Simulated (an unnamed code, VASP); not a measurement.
InP in VASP and in the unnamed code

Contents of POSCAR:

```
InP
1.0
    0.0947695336      2.9599435394      2.9599435394
    2.9599435394      0.0947695336      2.9599435394
    2.9599435394      2.9599435394      0.0947695336
In P
1 1
Direct
    0.0028017858      0.0028017858      0.0028017858
    0.2471982142      0.2471982142      0.2471982142
```

The input INCAR.step1:

```
PREC = Accurate
ENCUT = 520
ISMEAR = -1
SIGMA = 0.02
LREAL = F
LASPH = T
NELM = 150
MAGMOM = 0 0 0 0 0 0
LSORBIT = T
GGA_COMPAT = F
NBANDS = 30
GGA = PE
ALGO = Normal
EDIFF = 1E-4
LWAVE = T
LCHARG = F
```

Contents of INCAR.step2:

```
PREC = Accurate
ENCUT = 520
EDIFF = 1E-6
ISMEAR = -1
SIGMA = 0.02
LREAL = F
LASPH = T
NELM = 150
ALGO = Normal
ISIF = 2
LWAVE = F
LCHARG = F
MAGMOM = 0 0 0 0 0 0
LORBIT = 11
LSORBIT = T
GGA_COMPAT = F
LORBMOM = T
METAGGA = R2SCAN
LMIXTAU = T
NBANDS = 30
ISTART = 1
```

File KPOINTS:

```
regular mesh
0
Gamma
  8 8 8
```

Input for the unnamed code:

```yaml
crystal:
  lattice:
    - [0.0947695336, 2.9599435394, 2.9599435394]
    - [2.9599435394, 0.0947695336, 2.9599435394]
    - [2.9599435394, 2.9599435394, 0.0947695336]
  atoms:
    - { symbol: In, position: [0.0028017858, 0.0028017858, 0.0028017858] }
    - { symbol: P, position: [0.2471982142, 0.2471982142, 0.2471982142] }
kpoints:
  mp_grid: { grid: [8, 8, 8] }
  band_path:
    path:
      - [0.0, 0.0, 0.0]
      - [-0.5, -0.5, 0.0]
      - [-0.375, -0.375, 0.25]
      - [-0.375, 0.0, 0.375]
      - [0.0, 0.0, 0.5]
      - [-0.5, -0.25, 0.25]
    npoints: 1
hamiltonian:
  xc: r2scan
scf:
  occupations: { method: fermi_dirac, width: 0.02 }
  n_extra_bands: 8
magnetization:
  noncollinear: true
  spin_orbit: true
output:
  forces: true
  stress: true
  eigenvalues: true
```

Change from the starting cell: epitaxial_111 strain -3.0%.

Alike in both runs: task single point; functional r2SCAN; k mesh 8 × 8 × 8; occupations fermi-dirac, width 0.02 eV; non-collinear spin, spin-orbit coupling.

|  | VASP | unnamed code |
| --- | --- | --- |
| version | VASP 6.6.1 | unnamed code |
| potentials or method | VASP PAW PBE potentials, release 64 (In_d, P) | plane waves, PAW |
| plane-wave cutoff (eV) | 520 | 500 |
| valence electrons in the cell | 18 | 18 |

```csv
,VASP,unnamed code,unnamed code less VASP
pressure (GPa),3.0,3.1,+0.11
"traceless stress, the component that is largest in VASP (GPa)",-1.59,-1.58,+0.012
rms of the force components (eV/Å),0.003,0.001,-0.0024
```

VASP's potentials were made for PBE, not for r2SCAN. Atom by atom the forces differ by 0.002 eV/Å (rms over components).

Run times:

|  | VASP | unnamed code |
| --- | --- | --- |
| wall time | not given | 8.3 s |
| run on | 1 core | 2 threads |
| processor | Intel Xeon 6975P-C (Granite Rapids) | AMD EPYC 7R13 (Zen 3) |
| GPUs | none | 1 NVIDIA H100 GPU |
| launch command | `mpirun -np 1 vasp_ncl > vasp.out` | not recorded |

Each time is that of a single run on a shared host, so it is rough. A time includes anything else that the run computed. The unnamed code was a development build.
